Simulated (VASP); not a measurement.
Here is a VASP 6.6.1 calculation.

The input POSCAR:

```
Bi
1.0
    6.5290672059      0.0000000000      0.0000000000
    0.0000000000      6.5290672059      0.0000000000
    0.0000000000      0.0000000000      6.5290672059
Bi
8
Direct
    0.5000000000      0.5000000000      0.5000000000
    0.0000000000      0.0000000000      0.0000000000
    0.2500000000      0.0000000000      0.5000000000
    0.5000000000      0.2500000000      0.0000000000
    0.5000000000      0.7500000000      0.0000000000
    0.7500000000      0.0000000000      0.5000000000
    0.0000000000      0.5000000000      0.7500000000
    0.0000000000      0.5000000000      0.2500000000
```

INCAR.step1

```
PREC = Accurate ; ENCUT = 520
ISMEAR = 0 ; SIGMA = 0.1
LREAL = F ; LASPH = T
NELM = 60 ; NBANDS = 70
GGA = PE ; ALGO = Normal
EDIFF = 1E-4 ; LWAVE = T
LCHARG = F
```

The input INCAR.step2:

```
PREC = Accurate ; ENCUT = 520
EDIFF = 1E-6 ; ISMEAR = 0
SIGMA = 0.1 ; LREAL = F
LASPH = T ; NELM = 60
ALGO = Normal ; ISIF = 2
LWAVE = F ; LCHARG = T
METAGGA = R2SCAN ; LMIXTAU = T
LELF = T ; LVHAR = T
NBANDS = 70 ; ISTART = 1
```

The input KPOINTS:

```
Automatic mesh
0
Gamma
  4 4 4
```

Potentials or basis: VASP PAW PBE potentials, release 64 (Bi_d).

The run is started by

```sh
$ cat potpaw_PBE.64/Bi_d/POTCAR > POTCAR
$ cp INCAR.step1 INCAR
$ mpirun -np 1 vasp_std > vasp.out
$ cp INCAR.step2 INCAR
$ mpirun -np 1 vasp_std > vasp.out
```

Question: What does it give for the band gap on the k mesh?

Answer: Zero (bands 60 and 61 overlap by 0.30 eV).

Question: Estimate the pressure.

Answer: -3.6 GPa.

Caveat: the cell stands under tension; the PAW data sets were made with another functional, which shifts forces and pressure a little; spin-orbit coupling is left out, which moves the levels of the heavy elements.

Cost: the r2SCAN single point behind this (8 atoms in its input) took 14 min (wall time) on one MPI rank of Intel Xeon 8481C. The host was shared with other jobs, which can slow a run.
